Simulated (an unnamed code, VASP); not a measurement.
One calculation of Si4Se3, two programs

```
Si Se
1.0
     3.84000    0.00000    0.00000
     0.00000    3.84000    0.00000
     0.00000    0.00000   21.50000
Si Se
8 6
Direct
  0.50000 0.50000 0.80700
  0.50000 0.00000 0.74370
  0.00000 0.50000 0.18560
  0.50000 0.00000 0.05910
  0.50000 0.50000 0.12230
  0.00000 0.50000 0.40140
  0.50000 0.00000 0.52790
  0.00000 0.00000 0.46470
  0.00000 0.50000 0.86600
  0.00000 0.00000 0.68470
  0.00000 0.00000 0.24470
  0.00000 0.00000 0.00000
  0.50000 0.50000 0.34230
  0.50000 0.50000 0.58700
```

Alike in both runs: task relaxation of cell and atoms; functional PBE; k mesh 4 × 4 × 1; occupations gaussian, width 0.2 eV; no spin polarisation.

```csv
,VASP,unnamed code
version,VASP 6.6.1,unnamed code
potentials or method,"VASP PAW PBE potentials, release 64 (Si, Se)","scalar-relativistic, plane waves, PAW"
plane-wave cutoff (eV),600,420
valence electrons in the cell,68,128
```

```csv
,VASP,unnamed code,unnamed code less VASP
"gap on the k mesh at the Fermi level, each at its own relaxed structure (eV)",none,none,-
relaxed volume (Å³/atom),26.59,25.93,-0.657
relaxed length of the cell vector where the two differ most in proportion (Å),26.149,25.436,-0.7132
```

A gap of «none» marks a metal or a gap that the smearing closes. VASP's potentials hold 68 valence electrons a cell and the unnamed code's 128, so a difference there can come from the potentials and not from the codes.

The k mesh is coarse, so the values compare programs but aren't converged. Noted on VASP's run: the volume moved by over 15 %.

How long it took:

|  | VASP | unnamed code |
| --- | --- | --- |
| wall time | not given | 237 s |
| run on | 1 core | 1 thread |
| processor | Intel Xeon 6975P-C (Granite Rapids) | Intel Xeon at 2.5 GHz (Skylake/Cascade Lake) |
| launch command | `mpirun -np 1 vasp_std > vasp.out` | `dft run input.yaml --threads 1 --pin off --max-ram 2560MiB --backend cpu --events-out ev --progress --plain --runs-dir out` |

Each time is that of a single run on a shared host, so it is rough. The unnamed code's time covers its whole relaxation, of 7 steps. The unnamed code was a development build. These times show the scale of the cost.
